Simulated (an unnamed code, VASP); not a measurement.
## One calculation of Os, two programs

Contents of INCAR:

```
ALGO = Normal
EDIFF = 1E-8
ENCUT = 520
GGA = PE
ISIF = 2
ISMEAR = -1
LASPH = True
LCHARG = False
LEFG = True
LREAL = False
LWAVE = False
NBANDS = 15
NELM = 100
PREC = Accurate
SIGMA = 0.05
```

The input KPOINTS:

```
k-points
0
Gamma
  15 15 9
```

File POSCAR:

```
Os
1.0
    2.7700791012      0.0000000000      0.0000000000
   -1.3850395506      2.3989588721      0.0000000000
    0.0000000000      0.0000000000      4.3765446767
Os
2
Direct
    0.3333333333      0.6666666667      0.2500000000
    0.6666666667      0.3333333333      0.7500000000
```

Input for the unnamed code:

```yaml
crystal:
  lattice:
    - [2.7700791012, 0.0, 0.0]
    - [-1.3850395506, 2.3989588721, 0.0]
    - [0.0, 0.0, 4.3765446767]
  atoms:
    - { symbol: Os, position: [0.3333333333, 0.6666666667, 0.25] }
    - { symbol: Os, position: [0.6666666667, 0.3333333333, 0.75] }
kpoints:
  mp_grid: { grid: [15, 15, 9] }
scf:
  occupations: { method: fermi_dirac, width: 0.05 }
hamiltonian:
  xc: pbe
  pseudopotentials: { kind: paw }
output:
  forces: true
  stress: true
  eigenvalues: true
  efg: { contact_densities: true }
```

Change from the starting cell: volume scaled by 1.04, PAW files.

Alike in both runs: task electric field gradients; functional PBE; k mesh 15 × 15 × 9; occupations fermi-dirac, width 0.05 eV; no spin polarisation.

|  | VASP | unnamed code |
| --- | --- | --- |
| version | VASP 6.6.1 | unnamed code |
| potentials or method | VASP PAW PBE potentials, release 64 (Os) | PAW with the unnamed code's default frozen-core files, scalar-relativistic |
| plane-wave cutoff (eV) | 520 | 420 |
| valence electrons in the cell | 16 | 32 |

VASP gave:

* pressure (GPa): -7.3
* traceless stress, the component that is largest in VASP (GPa): -0.21
* size of Vzz on the site where it differs most (V/Å²): 73.8

Which values does the unnamed code return?

Pressure (GPa): -7.1; traceless stress, the component that is largest in VASP (GPa): -0.12; size of Vzz on the site where it differs most (V/Å²): 56.2.

VASP's potentials hold 16 valence electrons a cell and the unnamed code's 32, so a difference there can come from the potentials and not from the codes.

Spin-orbit coupling is off throughout.

How long it took:

|  | unnamed code | VASP |
| --- | --- | --- |
| wall time | 4 s | not given |
| run on | 1 thread | 1 core |
| processor | Arm Neoverse V2 | Intel Xeon Platinum 8259CL (Skylake/Cascade Lake) |
| launch command | `dft run input.yaml --threads 1 --pin off --max-ram 3072MiB --backend cpu --events-out ev --progress --plain --runs-dir out` | `mpirun -np 1 vasp_std > vasp.out` |

Each time is that of a single run on a shared host, so it is rough. A run may also have computed things that aren't shown. The unnamed code was a development build. These times show the scale of the cost.
